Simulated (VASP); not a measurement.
# Sb2Te4O (F-43m) in VASP: relaxation of cell and atoms with PBE

Aim: the relaxation of cell and atoms of Sb2Te4O with PBE.

Program: VASP 6.6.1. These are calculated values, not measurements. Logs are shortened: lines on timing, memory, paths and dates and some standing lists are left out, and cuts for length are marked.

## (1) The cell of the first run

Symmetry: F-43m, No. 216, cubic system. The conventional cell has a = 9.733 Å, b = 9.733 Å, c = 9.733 Å, α = 90.00°, β = 90.00°, γ = 90.00°. Sb (site symmetry -43m) has 12 Te at 4.14 Å and 4 Sb at 4.21 Å and 4 O at 4.21 Å within 5.4 Å. Sb (site symmetry -43m) has 12 Te at 3.98 Å and 4 Sb at 4.21 Å and 6 O at 4.87 Å within 5.2 Å. Within 3.4 Å of Te (site symmetry 3m) lie 1 O at 2.57 Å and 3 Te at 2.69 Å. O (site symmetry -43m) has 4 Te at 2.57 Å within 3.4 Å.

The cell was generated, and may not be a known phase.

## (2) Relaxation of cell and atoms, PBE

File INCAR:

```
SYSTEM = Sb2Te4O
ALGO = Normal
EDIFF = 1E-7
EDIFFG = -0.08
ENCUT = 600
GGA = PE
GGA_COMPAT = .False.
IBRION = 2
ISIF = 3
ISMEAR = 0
LASPH = .True.
LCHARG = .False.
LREAL = .False.
LWAVE = .False.
NELM = 120
NELMIN = 4
NSW = 36
PREC = Accurate
SIGMA = 0.15
```

File KPOINTS:

```
k-points
0
Gamma
  2 2 2
  0 0 0
```

File POSCAR:

```
Sb2Te4O
1.0
    0.0000000000      4.8666088900      4.8666088900
    4.8666088900      0.0000000000      4.8666088900
    4.8666088900      4.8666088900      0.0000000000
Sb Te O
2 4 1
Direct
    0.7500000000      0.7500000000      0.7500000000
    0.0000000000      0.0000000000      0.0000000000
    0.3477347200      0.3477347200      0.3477347200
    0.3477347200      0.3477347200      0.9567958400
    0.3477347200      0.9567958400      0.3477347200
    0.9567958400      0.3477347200      0.3477347200
    0.5000000000      0.5000000000      0.5000000000
```

Potentials or basis: VASP PAW PBE potentials, release 64 (Sb, Te, O).

The run is started by

```
$ cat potpaw_PBE.64/Sb/POTCAR potpaw_PBE.64/Te/POTCAR potpaw_PBE.64/O/POTCAR > POTCAR
$ mpirun -np 1 vasp_std > vasp.out
```

OUTCAR:

```text
SYSTEM = Sb2Te4O
   EDIFF = 1E-7
   EDIFFG = -0.08
   ENCUT = 600
   GGA = PE
   IBRION = 2
   ISIF = 3
   ISMEAR = 0
   LASPH = .True.
   LREAL = .False.
   NELM = 120
   NELMIN = 4
   NSW = 36
   PREC = Accurate

 ion  position               nearest neighbor table
   1  0.750  0.750  0.750-
   2  0.000  0.000  0.000-
   3  0.348  0.348  0.348-   7 2.57   5 2.69   6 2.69   4 2.69
   4  0.348  0.348  0.957-   7 2.57   5 2.69   6 2.69   3 2.69
   5  0.348  0.957  0.348-   7 2.57   4 2.69   6 2.69   3 2.69
   6  0.957  0.348  0.348-   7 2.57   4 2.69   5 2.69   3 2.69
   7  0.500  0.500  0.500-   4 2.57   5 2.57   6 2.57   3 2.57

  LATTYP: Found a face centered cubic cell.
 ALAT       =     9.7332177800

  Lattice vectors:

 A1 = (   0.0000000000,   4.8666088900,   4.8666088900)
 A2 = (   4.8666088900,   0.0000000000,   4.8666088900)
 A3 = (   4.8666088900,   4.8666088900,   0.0000000000)

Analysis of symmetry for initial positions (statically):
=====================================================================
 Subroutine PRICEL returns:
 Original cell was already a primitive cell.

 Routine SETGRP: Setting up the symmetry group for a
 face centered cubic supercell.

 Subroutine GETGRP returns: Found 24 space group operations
 (whereof 24 operations were pure point group operations)
 out of a pool of 48 trial point group operations.

The static configuration has the point symmetry T_d .

Analysis of symmetry for dynamics (positions and initial velocities):
=====================================================================
 Subroutine PRICEL returns:
 Original cell was already a primitive cell.

 Routine SETGRP: Setting up the symmetry group for a
 face centered cubic supercell.

 Subroutine GETGRP returns: Found 24 space group operations
 (whereof 24 operations were pure point group operations)
 out of a pool of 48 trial point group operations.

The dynamic configuration has the point symmetry T_d .

 Subroutine INISYM returns: Found 24 space group operations
 (whereof 24 operations are pure point group operations),
 and found     1 'primitive' translations

----------------------------------------------------------------------------------------

                                     Primitive cell

  volume of cell :     230.5204

  direct lattice vectors                    reciprocal lattice vectors
     0.000000000  4.866608890  4.866608890    -0.102740946  0.102740946  0.102740946
     4.866608890  0.000000000  4.866608890     0.102740946 -0.102740946  0.102740946
     4.866608890  4.866608890  0.000000000     0.102740946  0.102740946 -0.102740946

  length of vectors
     6.882424295  6.882424295  6.882424295     0.177952538  0.177952538  0.177952538

  position of ions in fractional coordinates (direct lattice)
     0.750000000  0.750000000  0.750000000
     0.000000000  0.000000000  0.000000000
     0.347734720  0.347734720  0.347734720
     0.347734720  0.347734720  0.956795840
     0.347734720  0.956795840  0.347734720
     0.956795840  0.347734720  0.347734720
     0.500000000  0.500000000  0.500000000

  ion indices of the primitive-cell ions
   primitive index   ion index
                 1           1
                 2           2
                 3           3
                 4           4
                 5           5
                 6           6
                 7           7

----------------------------------------------------------------------------------------

 KPOINTS: k-points

Automatic generation of k-mesh.
 Grid dimensions read from file:
 generate k-points for:    2    2    2

 Generating k-lattice:

  Cartesian coordinates                     Fractional coordinates (reciprocal lattice)
    -0.051370473  0.051370473  0.051370473     0.500000000  0.000000000  0.000000000
     0.051370473 -0.051370473  0.051370473     0.000000000  0.500000000  0.000000000
     0.051370473  0.051370473 -0.051370473     0.000000000  0.000000000  0.500000000

  Length of vectors
     0.088976269  0.088976269  0.088976269

  Shift w.r.t. Gamma in fractional coordinates (k-lattice)
     0.000000000  0.000000000  0.000000000

 Subroutine IBZKPT returns following result:
 ===========================================

 Found      3 irreducible k-points:

 Following reciprocal coordinates:
            Coordinates               Weight
  0.000000  0.000000  0.000000      1.000000
  0.500000  0.000000  0.000000      4.000000
  0.500000  0.500000  0.000000      3.000000
   k-points           NKPTS =      3   k-points in BZ     NKDIM =      3   number of bands    NBANDS=     24
   number of dos      NEDOS =    301   number of ions     NIONS =      7
   total plane-waves  NPLWV = 175616
   dimension x,y,z NGX =    56 NGY =   56 NGZ =   56
   dimension x,y,z NGXF=   112 NGYF=  112 NGZF=  112
   ions per type =               2   4   1
   NGX,Y,Z   is equivalent  to a cutoff of  13.53, 13.53, 13.53 a.u.
   NGXF,Y,Z  is equivalent  to a cutoff of  27.05, 27.05, 27.05 a.u.
 SYSTEM =  Sb2Te4O
   PREC   = accura    normal or accurate (medium, high low for compatibility)
   ISTART =      0    job   : 0-new  1-cont  2-samecut
   ICHARG =      2    charge: 1-file 2-atom 10-const
   ISPIN  =      1    spin polarized calculation?
   LNONCOLLINEAR =      F non collinear calculations
   LSORBIT =      F    spin-orbit coupling
   LASPH  =      T    aspherical Exc in radial PAW
   ENCUT  =  600.0 eV  44.10 Ry    6.64 a.u.  13.75 13.75 13.75*2*pi/ulx,y,z
   NELM   =    120;   NELMIN=  4; NELMDL= -5     # of ELM steps
   EDIFF  = 0.1E-06   stopping-criterion for ELM
   LREAL  =      F    real-space projection
   EDIFFG = -.8E-01   stopping-criterion for IOM
   NSW    =     36    number of steps for IOM
   IBRION =      2    ionic relax: 0-MD 1-quasi-New 2-CG
   NFREE  =      1    steps in history (QN), initial steepest desc. (CG)
   ISIF   =      3    stress and relaxation
   ISYM   =      2    0-nonsym 1-usesym 2-fastsym
   POTIM  = 0.5000    time-step for ionic-motion
   TEBEG  =    0.0;   TEEND  =   0.0 temperature during run
   PSTRESS=    0.0 pullay stress
   NELECT =      40.0000    total number of electrons
   NUPDOWN=      -1.0000    fix difference up-down
   EMIN   =  10.00;   EMAX   =-10.00  energy-range for DOS
   EFERMI =   0.00;   METHOD = LEGACY
   ISMEAR =     0;   SIGMA  =   0.15  broadening in eV -4-tet -1-fermi 0-gaus
   EFERMI_NEDOS =   21; number of points for ismear=-14 and -15
   IALGO  =     38    algorithm
   IMIX   =      4    mixing-type and parameters
     AMIX     =   0.40;   BMIX     =  1.00
     AMIX_MAG =   1.60;   BMIX_MAG =  1.00
  volume/ion in A,a.u.               =      32.93       222.23
  Fermi-wavevector in a.u.,A,eV,Ry     =   0.913114  1.725535 11.344230  0.833777
  Thomas-Fermi vector in A             =   2.037588
   LORBIT       =      0    0 simple, 1 ext, 2 COOP (PROOUT), +10 PAW based schemes
   GGA     = PE    functional components
   LHFCALC =     F    Hartree Fock is set to
   AEXX    =    0.0000 exact exchange contribution
   IVDW    =     0    specifies the selected vdW correction
   LEPSILON=     F    determine dielectric tensor
   LRPA    =     F    only Hartree local field effects (RPA)
 conjugate gradient relaxation of ions
 non-spin polarized calculation
 Gauss-broadening in eV      SIGMA  =   0.15
  energy-cutoff  :      600.00
  volume of cell :      230.52
 maximum number of plane-waves:      7727
 NGX is ok and might be reduce to    56

--------------------------------------- Ionic step        1  -------------------------------------------

 number of electron      40.0000002 magnetization

 Free energy of the ion-electron system (eV)
  ---------------------------------------------------
  ext. energy  EPLUGINS =         0.00000000
  ---------------------------------------------------
  free energy    TOTEN  =       -19.26392006 eV

  energy without entropy =      -19.14645021  energy(sigma->0) =      -19.20518514

------------------------ aborting loop because EDIFF is reached ----------------------------------------

  FORCE on cell =-STRESS in cart. coord.  units (eV):
  Direction    XX          YY          ZZ          XY          YZ          ZX
  --------------------------------------------------------------------------------------
  -------------------------------------------------------------------------------------
  Total        4.8746933      4.8746933      4.8746933      0.0000000      0.0000000      0.0000000
  in kB       33.8804014     33.8804014     33.8804014      0.0000000      0.0000000      0.0000000
  external PRESSURE =      33.8804014 kB  Pullay stress =       0.0000000 kB
[... 67 lines left out ...]
  energy  without entropy=      -21.1150080744  energy(sigma->0) =      -21.17012980

--------------------------------------- Ionic step        3  -------------------------------------------

 number of electron      40.0000003 magnetization

 E-fermi :   4.1448     XC(G=0):  -8.6139

 val. band max:        4.1196059664   @ k =   0.5000   0.0000   0.0000
 cond. band min:       4.2905932270   @ k =   0.5000   0.5000   0.0000
 fundamental gap:      0.1709872606
 Fermi energy:         4.1447943412

 k-point     1 :       0.0000    0.0000    0.0000
  band No.  band energies     occupation
      1     -13.6886      2.00000
      2      -8.5252      2.00000
      3      -6.3124      2.00000
      4      -6.3124      2.00000
      5      -6.3124      2.00000
      6      -4.5457      2.00000
[... 231 lines left out ...]
  energy  without entropy=      -22.2921538153  energy(sigma->0) =      -22.33576271

--------------------------------------- Ionic step        7  -------------------------------------------

 number of electron      39.9999999 magnetization

 Free energy of the ion-electron system (eV)
  ---------------------------------------------------
  ext. energy  EPLUGINS =         0.00000000
  ---------------------------------------------------
  free energy    TOTEN  =       -22.37993370 eV

  energy without entropy =      -22.29229446  energy(sigma->0) =      -22.33611408

 E-fermi :   6.0505     XC(G=0):  -9.3500

 val. band max:        6.0199144489   @ k =   0.5000   0.0000   0.0000
 cond. band min:       6.2888943624   @ k =   0.5000   0.5000   0.0000
 fundamental gap:      0.2689799135
 Fermi energy:         6.0505097935

 k-point     1 :       0.0000    0.0000    0.0000
  band No.  band energies     occupation
      1     -13.7899      2.00000
      2      -7.1574      2.00000
      3      -4.9087      2.00000
      4      -4.9087      2.00000
      5      -4.9087      2.00000
      6      -2.9557      2.00000
[... 104 lines left out ...]
  FREE ENERGIE OF THE ION-ELECTRON SYSTEM (eV)
  ---------------------------------------------------
  free  energy   TOTEN  =       -22.3799337013 eV

  energy  without entropy=      -22.2922944566  energy(sigma->0) =      -22.33611408

 reached required accuracy - stopping structural energy minimisation
```

It took 6.9 min on 1 thread of Intel Xeon 8481C, shared host; peak memory 0.47 GiB.

Results:

```yaml
Free_energy: -22.3799 eV
Relaxed_volume: 29.65 Å³/atom
Relaxed_cell: a = 6.646 Å, b = 6.646 Å, c = 6.646 Å, α = 60.00°, β = 60.00°, γ = 60.00°
Space_group_after_relaxing_to_0.1_Å: F-43m (No. 216)
Energy_gained_by_relaxing: 445.1 meV/atom
Ionic_steps: 7
Pressure_after_relaxing: -0.1 GPa
Largest_force_after_relaxing: 0.024 eV/Å
Band_gap_on_the_k_mesh: zero (bands 20 and 21 overlap by 1.03 eV)
```

Forces on the atoms (eV/Å):
```
Sb   0.000  0.000  0.000
Sb   0.000  0.000  0.000
Te   0.014  0.014  0.014
Te  -0.014 -0.014  0.014
Te  -0.014  0.014 -0.014
Te   0.014 -0.014 -0.014
O    0.000  0.000  0.000
```

The path:
```
step  energy change (eV)  largest force (eV/Å)  pressure (GPa)  volume (Å³)
   1              0.0000                6.3219            3.39       230.52
   2             -1.9613                0.4978           -6.06       254.54
   3             -2.2296                0.7818           -5.17       245.96
   4             -3.0819                0.2486           -1.40       213.50
   5             -3.0923                0.4315           -0.75       210.35
   6             -3.1155                0.0980            0.00       207.14
   7             -3.1160                0.0238           -0.11       207.56
```

Final structure:
```
Sb Te O
1.0
     0.00000    4.69938    4.69938
     4.69938    0.00000    4.69938
     4.69938    4.69938    0.00000
Sb Te O
2 4 1
Direct
  0.75000 0.75000 0.75000
  0.00000 0.00000 0.00000
  0.36360 0.36360 0.36360
  0.36360 0.36360 0.90919
  0.36360 0.90919 0.36360
  0.90919 0.36360 0.36360
  0.50000 0.50000 0.50000
```

Caveat: the k points lie up to 0.58 Å⁻¹ apart in the final cell, too coarse for converged energies and pressures of a metal; spin-orbit coupling is left out, which moves the levels of the heavy elements.

The gap in the log of VASP goes by the Fermi energy; the results here count the filled bands.